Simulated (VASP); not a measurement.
# InSb (zinc blende type) in VASP: a series of runs

The runs below take InSb (zinc blende type) through single point, with PBE, HSE06.

Everything below comes from runs of VASP 6.6.1. Logs are shortened: lines on timing, memory, paths and dates and some standing lists are left out, and cuts for length are marked.

## 1. The cell of the first run

Symmetry: F-43m, No. 216, cubic system. The conventional cell has a = 6.640 Å, b = 6.640 Å, c = 6.640 Å, α = 90.00°, β = 90.00°, γ = 90.00°. In (site symmetry -43m) has 4 Sb at 2.88 Å within 3.8 Å. Sb (site symmetry -43m) has 4 In at 2.88 Å within 3.8 Å.

## 2. Single point, PBE

Contents of INCAR:

```
PREC = Accurate ; ENCUT = 520
EDIFF = 1E-7 ; ISMEAR = -1
SIGMA = 0.1 ; LREAL = False
LASPH = True ; NELM = 80
ALGO = Normal ; ISIF = 2
LWAVE = False ; LCHARG = False
GGA = PE ; NBANDS = 16
```

Contents of KPOINTS:

```
Automatic mesh
0
Gamma
  8 8 8
```

Contents of POSCAR:

```
InSb
1.0
    0.0000000000      3.3200000000      3.3200000000
    3.3200000000      0.0000000000      3.3200000000
    3.3200000000      3.3200000000      0.0000000000
In Sb
1 1
Direct
    0.0000000000      0.0000000000      0.0000000000
    0.2500000000      0.2500000000      0.2500000000
```

Potentials or basis: VASP PAW PBE potentials, release 64 (In_d, Sb).

On the command line:

```sh
$ cat potpaw_PBE.64/In_d/POTCAR potpaw_PBE.64/Sb/POTCAR > POTCAR
$ mpirun -np 1 vasp_std > vasp.out
```

OUTCAR:

```text
PREC = Accurate
   ENCUT = 520
   EDIFF = 1E-7
   ISMEAR = -1
   LREAL = False
   LASPH = True
   NELM = 80
   ISIF = 2
   GGA = PE

 ion  position               nearest neighbor table
   1  0.000  0.000  0.000-   2 2.88   2 2.88   2 2.88   2 2.88
   2  0.250  0.250  0.250-   1 2.88   1 2.88   1 2.88   1 2.88

  LATTYP: Found a face centered cubic cell.
 ALAT       =     6.6400000000

  Lattice vectors:

 A1 = (   0.0000000000,   3.3200000000,   3.3200000000)
 A2 = (   3.3200000000,   0.0000000000,   3.3200000000)
 A3 = (   3.3200000000,   3.3200000000,   0.0000000000)

Analysis of symmetry for initial positions (statically):
=====================================================================
 Subroutine PRICEL returns:
 Original cell was already a primitive cell.

 Routine SETGRP: Setting up the symmetry group for a
 face centered cubic supercell.

 Subroutine GETGRP returns: Found 24 space group operations
 (whereof 24 operations were pure point group operations)
 out of a pool of 48 trial point group operations.

The static configuration has the point symmetry T_d .

Analysis of symmetry for dynamics (positions and initial velocities):
=====================================================================
 Subroutine PRICEL returns:
 Original cell was already a primitive cell.

 Routine SETGRP: Setting up the symmetry group for a
 face centered cubic supercell.

 Subroutine GETGRP returns: Found 24 space group operations
 (whereof 24 operations were pure point group operations)
 out of a pool of 48 trial point group operations.

The dynamic configuration has the point symmetry T_d .

 Subroutine INISYM returns: Found 24 space group operations
 (whereof 24 operations are pure point group operations),
 and found     1 'primitive' translations

----------------------------------------------------------------------------------------

                                     Primitive cell

  volume of cell :      73.1887

  direct lattice vectors                    reciprocal lattice vectors
     0.000000000  3.320000000  3.320000000    -0.150602410  0.150602410  0.150602410
     3.320000000  0.000000000  3.320000000     0.150602410 -0.150602410  0.150602410
     3.320000000  3.320000000  0.000000000     0.150602410  0.150602410 -0.150602410

  length of vectors
     4.695189027  4.695189027  4.695189027     0.260851025  0.260851025  0.260851025

  position of ions in fractional coordinates (direct lattice)
     0.000000000  0.000000000  0.000000000
     0.250000000  0.250000000  0.250000000

  ion indices of the primitive-cell ions
   primitive index   ion index
                 1           1
                 2           2

----------------------------------------------------------------------------------------

 KPOINTS: Automatic mesh

Automatic generation of k-mesh.
 Grid dimensions read from file:
 generate k-points for:    8    8    8

 Generating k-lattice:

  Cartesian coordinates                     Fractional coordinates (reciprocal lattice)
    -0.018825301  0.018825301  0.018825301     0.125000000  0.000000000  0.000000000
     0.018825301 -0.018825301  0.018825301     0.000000000  0.125000000  0.000000000
     0.018825301  0.018825301 -0.018825301     0.000000000  0.000000000  0.125000000

  Length of vectors
     0.032606378  0.032606378  0.032606378

  Shift w.r.t. Gamma in fractional coordinates (k-lattice)
     0.000000000  0.000000000  0.000000000

 Subroutine IBZKPT returns following result:
 ===========================================

 Found     29 irreducible k-points:

 Following reciprocal coordinates:
            Coordinates               Weight
  0.000000  0.000000  0.000000      1.000000
  0.125000  0.000000  0.000000      8.000000
  0.250000  0.000000  0.000000      8.000000
  0.375000  0.000000  0.000000      8.000000
  0.500000  0.000000  0.000000      4.000000
  0.125000  0.125000  0.000000      6.000000
[... 16 lines left out ...]
  0.500000  0.250000  0.125000     48.000000
 -0.375000  0.250000  0.125000     24.000000
 [... further k-points ...]
   k-points           NKPTS =     29   k-points in BZ     NKDIM =     29   number of bands    NBANDS=     16
   number of dos      NEDOS =    301   number of ions     NIONS =      2
   total plane-waves  NPLWV =  46656
   dimension x,y,z NGX =    36 NGY =   36 NGZ =   36
   dimension x,y,z NGXF=    72 NGYF=   72 NGZF=   72
   ions per type =               1   1
   NGX,Y,Z   is equivalent  to a cutoff of  12.75, 12.75, 12.75 a.u.
   NGXF,Y,Z  is equivalent  to a cutoff of  25.49, 25.49, 25.49 a.u.
 SYSTEM =  unknown system
   PREC   = accura    normal or accurate (medium, high low for compatibility)
   ISTART =      0    job   : 0-new  1-cont  2-samecut
   ICHARG =      2    charge: 1-file 2-atom 10-const
   ISPIN  =      1    spin polarized calculation?
   LNONCOLLINEAR =      F non collinear calculations
   LSORBIT =      F    spin-orbit coupling
   LASPH  =      T    aspherical Exc in radial PAW
   ENCUT  =  520.0 eV  38.22 Ry    6.18 a.u.   8.73  8.73  8.73*2*pi/ulx,y,z
   NELM   =     80;   NELMIN=  2; NELMDL= -5     # of ELM steps
   EDIFF  = 0.1E-06   stopping-criterion for ELM
   LREAL  =      F    real-space projection
   EDIFFG = 0.1E-05   stopping-criterion for IOM
   NSW    =      0    number of steps for IOM
   IBRION =     -1    ionic relax: 0-MD 1-quasi-New 2-CG
   NFREE  =      0    steps in history (QN), initial steepest desc. (CG)
   ISIF   =      2    stress and relaxation
   ISYM   =      2    0-nonsym 1-usesym 2-fastsym
   POTIM  = 0.5000    time-step for ionic-motion
   TEBEG  =    0.0;   TEEND  =   0.0 temperature during run
   PSTRESS=    0.0 pullay stress
   NELECT =      18.0000    total number of electrons
   NUPDOWN=      -1.0000    fix difference up-down
   EMIN   =  10.00;   EMAX   =-10.00  energy-range for DOS
   EFERMI =   0.00;   METHOD = LEGACY
   ISMEAR =    -1;   SIGMA  =   0.10  broadening in eV -4-tet -1-fermi 0-gaus
   EFERMI_NEDOS =   21; number of points for ismear=-14 and -15
   IALGO  =     38    algorithm
   IMIX   =      4    mixing-type and parameters
     AMIX     =   0.40;   BMIX     =  1.00
     AMIX_MAG =   1.60;   BMIX_MAG =  1.00
  volume/ion in A,a.u.               =      36.59       246.95
  Fermi-wavevector in a.u.,A,eV,Ry     =   1.025693  1.938280 14.313969  1.052047
  Thomas-Fermi vector in A             =   2.159547
   LORBIT       =      0    0 simple, 1 ext, 2 COOP (PROOUT), +10 PAW based schemes
   GGA     = PE    functional components
   LHFCALC =     F    Hartree Fock is set to
   AEXX    =    0.0000 exact exchange contribution
   IVDW    =     0    specifies the selected vdW correction
   LEPSILON=     F    determine dielectric tensor
   LRPA    =     F    only Hartree local field effects (RPA)
 non-spin polarized calculation
  energy-cutoff  :      520.00
  volume of cell :       73.19
 maximum number of plane-waves:      1996
   NGX = 17   NGY = 17   NGZ = 17

 number of electron      18.0000008 magnetization

 Free energy of the ion-electron system (eV)
  ---------------------------------------------------
  ext. energy  EPLUGINS =         0.00000000
  ---------------------------------------------------
  free energy    TOTEN  =        -6.95002030 eV

  energy without entropy =       -6.94684586  energy(sigma->0) =       -6.94843308

 E-fermi :   4.5020     XC(G=0):  -8.3732

 val. band max:        4.3587685027   @ k =   0.0000   0.0000   0.0000
 cond. band min:       4.7736860221   @ k =   0.5000   0.0000   0.0000
 fundamental gap:      0.4149175195
 Fermi energy:         4.5020371287

 k-point     1 :       0.0000    0.0000    0.0000
  band No.  band energies     occupation
      1     -10.1068      2.00000
      2     -10.1068      2.00000
      3     -10.1068      2.00000
      4     -10.0406      2.00000
      5     -10.0406      2.00000
      6      -5.9149      2.00000
[... 8 lines left out ...]
     15      12.4900      0.00000
     16      12.4900      0.00000

 k-point     2 :       0.1250    0.0000    0.0000
  band No.  band energies     occupation
      1     -10.1119      2.00000
      2     -10.1044      2.00000
      3     -10.1044      2.00000
      4     -10.0407      2.00000
      5     -10.0407      2.00000
      6      -5.7884      2.00000
[... 8 lines left out ...]
     15      11.7918      0.00000
     16      11.7918      0.00000

 k-point     3 :       0.2500    0.0000    0.0000
  band No.  band energies     occupation
      1     -10.1242      2.00000
      2     -10.0990      2.00000
      3     -10.0990      2.00000
      4     -10.0406      2.00000
      5     -10.0406      2.00000
      6      -5.4361      2.00000
[... 8 lines left out ...]
     15      11.5882      0.00000
     16      11.5882      0.00000

 k-point     4 :       0.3750    0.0000    0.0000
  band No.  band energies     occupation
      1     -10.1362      2.00000
      2     -10.0942      2.00000
      3     -10.0942      2.00000
      4     -10.0397      2.00000
      5     -10.0397      2.00000
      6      -4.9761      2.00000
[... 8 lines left out ...]
     15      12.3316      0.00000
     16      12.3316      0.00000

 k-point     5 :       0.5000    0.0000    0.0000
  band No.  band energies     occupation
      1     -10.1412      2.00000
      2     -10.0925      2.00000
      3     -10.0925      2.00000
      4     -10.0391      2.00000
      5     -10.0391      2.00000
      6      -4.7270      2.00000
[... 8 lines left out ...]
     15      13.3445      0.00000
     16      13.3445      0.00000

 k-point     6 :       0.1250    0.1250    0.0000
  band No.  band energies     occupation
      1     -10.1163      2.00000
      2     -10.1021      2.00000
      3     -10.1021      2.00000
      4     -10.0422      2.00000
      5     -10.0395      2.00000
      6      -5.7457      2.00000
[... 8 lines left out ...]
     15      11.0666      0.00000
     16      12.6450      0.00000

 k-point     7 :       0.2500    0.1250    0.0000
  band No.  band energies     occupation
      1     -10.1268      2.00000
      2     -10.0974      2.00000
      3     -10.0965      2.00000
      4     -10.0435      2.00000
      5     -10.0386      2.00000
      6      -5.4660      2.00000
[... 8 lines left out ...]
     15      11.9727      0.00000
     16      12.4285      0.00000

 k-point     8 :       0.3750    0.1250    0.0000
  band No.  band energies     occupation
      1     -10.1377      2.00000
      2     -10.0933      2.00000
      3     -10.0915      2.00000
      4     -10.0433      2.00000
      5     -10.0381      2.00000
      6      -5.0279      2.00000
[... 8 lines left out ...]
     15      12.1958      0.00000
     16      12.9026      0.00000

 k-point     9 :       0.5000    0.1250    0.0000
  band No.  band energies     occupation
      1     -10.1437      2.00000
      2     -10.0910      2.00000
      3     -10.0895      2.00000
      4     -10.0414      2.00000
      5     -10.0385      2.00000
      6      -4.6701      2.00000
[... 8 lines left out ...]
     15      12.9746      0.00000
     16      13.3899      0.00000
[... 172 lines left out ...]
 k-point    19 :       0.5000    0.3750    0.0000
  band No.  band energies     occupation
      1     -10.1623      2.00000
      2     -10.0773      2.00000
      3     -10.0761      2.00000
      4     -10.0521      2.00000
      5     -10.0345      2.00000
      6      -4.3079      2.00000
[... 8 lines left out ...]
     15      13.9242      0.00000
     16      14.1778      0.00000

 k-point    20 :      -0.3750    0.3750    0.0000
  band No.  band energies     occupation
      1     -10.1579      2.00000
      2     -10.0813      2.00000
      3     -10.0783      2.00000
      4     -10.0486      2.00000
      5     -10.0369      2.00000
      6      -4.2392      2.00000
[... 8 lines left out ...]
     15      12.6543      0.00000
     16      15.1976      0.00000

 k-point    21 :       0.5000    0.5000    0.0000
  band No.  band energies     occupation
      1     -10.1669      2.00000
      2     -10.0737      2.00000
      3     -10.0737      2.00000
      4     -10.0544      2.00000
      5     -10.0333      2.00000
      6      -4.2041      2.00000
[... 8 lines left out ...]
     15      14.3846      0.00000
     16      14.4069      0.00000

 k-point    22 :       0.3750    0.2500    0.1250
  band No.  band energies     occupation
      1     -10.1374      2.00000
      2     -10.0925      2.00000
      3     -10.0906      2.00000
      4     -10.0450      2.00000
      5     -10.0378      2.00000
      6      -5.1362      2.00000
[... 8 lines left out ...]
     15      12.7848      0.00000
     16      12.9856      0.00000

 k-point    23 :       0.5000    0.2500    0.1250
  band No.  band energies     occupation
      1     -10.1456      2.00000
      2     -10.0895      2.00000
      3     -10.0859      2.00000
      4     -10.0445      2.00000
      5     -10.0381      2.00000
      6      -4.7116      2.00000
[... 8 lines left out ...]
     15      12.6936      0.00000
     16      13.6553      0.00000

 k-point    24 :      -0.3750    0.2500    0.1250
  band No.  band energies     occupation
      1     -10.1487      2.00000
      2     -10.0887      2.00000
      3     -10.0841      2.00000
      4     -10.0434      2.00000
      5     -10.0390      2.00000
      6      -4.4858      2.00000
[... 8 lines left out ...]
     15      13.2549      0.00000
     16      13.5555      0.00000

 [... further k-points ...]
[... 5 lines left out ...]
  --------------------------------------------------------------------------------------
  -------------------------------------------------------------------------------------
  Total       -0.0380805     -0.0380805     -0.0380805      0.0000000      0.0000000     -0.0000000
  in kB       -0.8336224     -0.8336224     -0.8336224      0.0000000      0.0000000     -0.0000000
  external PRESSURE =      -0.8336224 kB  Pullay stress =       0.0000000 kB

 VOLUME and BASIS-vectors are now :
 -----------------------------------------------------------------------------
  energy-cutoff  :      520.00
  volume of cell :       73.19
      direct lattice vectors                 reciprocal lattice vectors
     0.000000000  3.320000000  3.320000000    -0.150602410  0.150602410  0.150602410
     3.320000000  0.000000000  3.320000000     0.150602410 -0.150602410  0.150602410
     3.320000000  3.320000000  0.000000000     0.150602410  0.150602410 -0.150602410

 POSITION                                       TOTAL-FORCE (eV/Angst)
 -----------------------------------------------------------------------------------
      0.00000      0.00000      0.00000         0.000000      0.000000     -0.000000
      1.66000      1.66000      1.66000        -0.000000     -0.000000      0.000000
 -----------------------------------------------------------------------------------
    total drift:                               -0.000000     -0.000000     -0.000000

  FREE ENERGIE OF THE ION-ELECTRON SYSTEM (eV)
  ---------------------------------------------------
  free  energy   TOTEN  =        -6.9500202955 eV

  energy  without entropy=       -6.9468458643  energy(sigma->0) =       -6.94843308
```

Wall time 14 s (1 thread of Intel Xeon 6975P-C (Granite Rapids), shared host); peak memory 0.21 GiB.

Results:

- Free energy: -6.9500 eV
- Pressure: -0.1 GPa
- Band gap on the k mesh: zero (filled and empty bands touch)

Caveat: semilocal functionals underestimate gaps, so a narrow gap can read as zero; spin-orbit coupling is left out, which moves the levels of the heavy elements.

(Part 1 of 2 ends here.)
